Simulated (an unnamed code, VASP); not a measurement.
Zr in VASP and in the unnamed code

```
Zr
1.0
     3.14321    0.00000    0.00000
    -1.57161    2.72210    0.00000
     0.00000    0.00000    5.09201
Zr
2
Direct
  0.33333 0.66667 0.25000
  0.66667 0.33333 0.75000
```

Alike in both runs: task relaxation of cell and atoms; functional LDA; k mesh 16 × 16 × 9; occupations fermi-dirac, width 0.1 eV; no spin polarisation.

|  | VASP | unnamed code |
| --- | --- | --- |
| version | VASP 6.6.1 | unnamed code |
| potentials or method | VASP PAW LDA potentials, release 64 (Zr_sv) | PAW with the unnamed code's default frozen-core files, scalar-relativistic |
| plane-wave cutoff (eV) | 600 | 420 |
| valence electrons in the cell | 24 | 24 |

The unnamed code gave:

```
relaxed volume (Å³/atom)                                                      : 21.79
relaxed length of the cell vector where the two differ most in proportion (Å) : 5.093
```

What did VASP give for the same quantities?

Relaxed volume (Å³/atom): 21.82; relaxed length of the cell vector where the two differ most in proportion (Å): 5.095.

LDA's correlation is that of Perdew and Zunger in VASP and of Perdew and Wang (1992) in the unnamed code.

Time and hardware:

|  | VASP | unnamed code |
| --- | --- | --- |
| wall time | not given | 17 s |
| run on | 1 core | 1 thread |
| processor | Intel Xeon 6975P-C (Granite Rapids) | Arm Neoverse V2 |
| launch command | `mpirun -np 1 vasp_std > vasp.out` | `dft run input.yaml --threads 1 --pin off --max-ram 3584MiB --backend cpu --events-out ev --progress --plain --runs-dir out` |

Each run was timed once on a host shared with other jobs, which can slow it. The unnamed code's time covers its whole relaxation, of 4 steps. The unnamed code was a development build.
